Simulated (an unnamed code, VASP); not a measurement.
# One calculation of Ta, two programs

```
Ta
1.0
    -1.62767    1.62767    1.62767
     1.62767   -1.62767    1.62767
     1.62767    1.62767   -1.62767
Ta
1
Direct
  0.00000 0.00000 0.00000
```

Alike in both runs: task single point; functional LDA; k mesh 8 × 8 × 8; occupations fermi-dirac, width 0.1 eV; no spin polarisation.

|  | VASP | unnamed code |
| --- | --- | --- |
| version | VASP 6.6.1 | unnamed code |
| potentials or method | VASP PAW LDA potentials, release 64 (Ta_pv), cutoff 520 eV | plane waves (420 eV) with PAW, scalar-relativistic |
| valence electrons in the cell | 11 | 13 |

VASP gave:

| Property | Result |
| --- | --- |
| pressure (GPa) | -0.6 |

Q: Which values does the unnamed code return?

A: Pressure (GPa): -1.6.

LDA's correlation is that of Perdew and Zunger in VASP and of Perdew and Wang (1992) in the unnamed code. VASP's potentials hold 11 valence electrons a cell and the unnamed code's 13, so a difference there can come from the potentials and not from the codes.

Spin-orbit coupling is off throughout.

How long it took:

- unnamed code: 0.4 s of wall time on 2 threads of an Arm Neoverse V1, started by `dft run input.yaml --threads 2 --pin off --max-ram 5120MiB --backend cpu --events-out ev --progress --plain --runs-dir out`.

Each run was timed once on a host shared with other jobs, which can slow it. A time includes anything else that the run computed. The unnamed code was a development build.
